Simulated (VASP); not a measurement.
Write the native input for VASP 6.6.1 that does the following.

```
Task                   : single point
Functional             : PBE
Potentials or basis    : VASP PAW PBE potentials, release 64 (Ni, Pd, C, N)
Cutoff                 : 520 eV
k mesh                 : 6 × 6 × 6
Occupations            : gaussian, width 0.1 eV
Spin                   : collinear spin, ferromagnetic start
Starting moments       : [1.38, 1.19, 0.0, 0.0, 0.0, 0.0, 0.0, 0.0, 0.0, 0.0] μB
Dipole correction      : no
Further INCAR settings : ALGO = Normal; EDIFF = 1e-06; NBANDS = 43
```

The structure of NiPdC4N4 lies in POSCAR:

```
NiPdC4N4
1.0
    5.9475684351      0.0000000000      0.0000000000
    0.0000000000      5.9475684351      0.0000000000
    0.0000000000      0.0000000000      5.9475684351
Ni Pd C N
1 1 4 4
Direct
    0.0000000000      0.0000000000      0.0000000000
    0.5000000000      0.5000000000      0.5000000000
    0.1844962160      0.1844962160      0.1844962160
    0.1844962160      0.8155037840      0.8155037840
    0.8155037840      0.1844962160      0.8155037840
    0.8155037840      0.8155037840      0.1844962160
    0.2984021741      0.2984021741      0.2984021741
    0.2984021741      0.7015978259      0.7015978259
    0.7015978259      0.2984021741      0.7015978259
    0.7015978259      0.7015978259      0.2984021741
```

One way to write it, as run:

INCAR

```
SYSTEM = NiPdC4N4
PREC     = Accurate       ! precision mode
ENCUT    = 520            ! plane-wave cutoff, eV
EDIFF    = 1E-6           ! SCF threshold, eV
ISMEAR   = 0              ! smearing method
SIGMA    = 0.1            ! smearing width, eV
LREAL    = .False.        ! projectors in reciprocal space
LASPH    = .True.         ! aspherical terms in the spheres
NELM     = 150            ! most SCF steps
ALGO     = Normal         ! electronic algorithm
ISIF     = 2              ! what is computed and relaxed
LWAVE    = .False.        ! write WAVECAR
LCHARG   = .False.        ! write CHGCAR
ISPIN    = 2              ! spin polarisation
MAGMOM   = 1.38 1.19 0 0 0 0 0 0 0 0 ! initial moments
LORBIT   = 11             ! projections on sites
LMAXMIX  = 4              ! l up to which the mixer works
GGA      = PE             ! functional
NBANDS   = 43             ! bands
```

KPOINTS

```
Automatic mesh
0
Gamma
  6 6 6
  0 0 0
```

Potentials or basis: VASP PAW PBE potentials, release 64 (Ni, Pd, C, N).

The run is started by

```sh
$ cat potpaw_PBE.64/Ni/POTCAR potpaw_PBE.64/Pd/POTCAR potpaw_PBE.64/C/POTCAR potpaw_PBE.64/N/POTCAR > POTCAR
$ mpirun -np 1 vasp_std > vasp.out
```

It gave:

| Quantity | Value |
| --- | --- |
| Pressure | 0.1 GPa |
| Largest force | 0.805 eV/Å |
| Net moment | 1.77 μB per cell |
| Site moments | Ni +1.09; Pd +0.06; C +0.04; N +0.05 μB |
| Valence electrons inside the program's atomic spheres | Ni 9.44; Pd 9.23; C 2.57; N 3.85 |

Caveat: a cell with one magnetic atom can't hold antiferromagnetic order, which such compounds often take.

Run time: 11 min on 1 thread of Intel(R) Xeon(R) Processor (Emerald Rapids), on a shared host, peak memory 0.59 GiB.
